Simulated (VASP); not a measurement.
KZr4As3:

```
Zr As K
1.0
     2.15329    3.72960    0.00000
    -2.15329    3.72960    0.00000
     0.00000   -2.48640   11.52878
Zr As K
4 3 1
Direct
  0.08918 0.08918 0.26754
  0.91082 0.91082 0.73246
  0.30141 0.30141 0.90423
  0.69859 0.69859 0.09577
  0.22775 0.22775 0.68325
  0.77225 0.77225 0.31675
  0.00000 0.00000 0.00000
  0.50000 0.50000 0.50000
```

* Program: VASP 6.6.1
* Task: relaxation of cell and atoms
* Functional: PBEsol
* Potentials or basis: VASP PAW PBE potentials, release 64 (Zr_sv, As, K_sv)
* Cutoff: 600 eV
* k mesh: 5 × 5 × 5
* Occupations: fermi-dirac, width 0.1 eV
* Spin: no spin polarisation

At the start: pressure 6.2 GPa; volume 23.15 Å³/atom.

Problem. Where does the relaxation end?

Solution. Over 21 steps the energy falls by 159.5 meV/atom and the volume is 25.07 Å³/atom (+8.3 %); space group R-3m (No. 166, to 0.1 Å) before and after.

The path:
| step | energy change (eV) | largest force (eV/Å) | pressure (GPa) | volume (Å³) |
| --- | --- | --- | --- | --- |
| 1 | 0.0000 | 2.0759 | 6.23 | 185.17 |
| 2 | -0.4443 | 1.2905 | -6.10 | 210.37 |
| 3 | -0.6088 | 1.4685 | -2.63 | 201.03 |
| 4 | -0.9285 | 1.1502 | -1.10 | 195.71 |
| 5 | -1.0554 | 0.5321 | 1.18 | 189.81 |
| 6 | -1.0562 | 0.5921 | 0.98 | 190.27 |
| 7 | -1.1192 | 0.6376 | -0.18 | 193.22 |
| 8 | -1.1213 | 0.6737 | -0.39 | 193.87 |
| 9 | -1.1748 | 0.4361 | 0.42 | 193.52 |
| 10 | -1.2050 | 0.4581 | 1.63 | 193.04 |
| 11 | -1.2366 | 0.3628 | 1.06 | 195.09 |
| 12 | -1.2719 | 0.0916 | -0.48 | 201.31 |
| 13 | -1.2722 | 0.1098 | -0.36 | 200.79 |
| 14 | -1.2742 | 0.0818 | -0.13 | 200.50 |
| 15 | -1.2746 | 0.0890 | 0.03 | 200.30 |
| 16 | -1.2752 | 0.0599 | 0.04 | 200.32 |
| 17 | -1.2758 | 0.0161 | 0.05 | 200.39 |
| 18 | -1.2758 | 0.0165 | -0.03 | 200.58 |
| 19 | -1.2758 | 0.0165 | -0.02 | 200.58 |
| 20 | -1.2758 | 0.0118 | -0.02 | 200.58 |
| 21 | -1.2759 | 0.0089 | 0.00 | 200.59 |

Final structure:
```cif
data_structure
_symmetry_space_group_name_H-M 'P 1'
_symmetry_Int_Tables_number 1
_cell_length_a 4.3726
_cell_length_b 4.3726
_cell_length_c 12.3748
_cell_angle_alpha 100.176
_cell_angle_beta 100.176
_cell_angle_gamma 60.000
_cell_volume 200.59
loop_
_atom_site_label
_atom_site_type_symbol
_atom_site_fract_x
_atom_site_fract_y
_atom_site_fract_z
_atom_site_occupancy
Zr1 Zr 0.07735 0.07735 0.23204 1
Zr2 Zr 0.92265 0.92265 0.76796 1
Zr3 Zr 0.30747 0.30747 0.92241 1
Zr4 Zr 0.69253 0.69253 0.07759 1
As1 As 0.23048 0.23048 0.69145 1
As2 As 0.76952 0.76952 0.30855 1
As3 As 0.00000 0.00000 0.00000 1
K1 K 0.50000 0.50000 0.50000 1
```

Caveat: the PAW data sets were made with another functional, which shifts forces and pressure a little.

Cost: the PBEsol cell relaxation behind this (8 atoms in its input) took 59 min on one MPI rank of AMD EPYC 7R13 (Zen 3). The command was `mpirun -np 1 vasp_std > vasp.out`. The host was shared with other jobs.
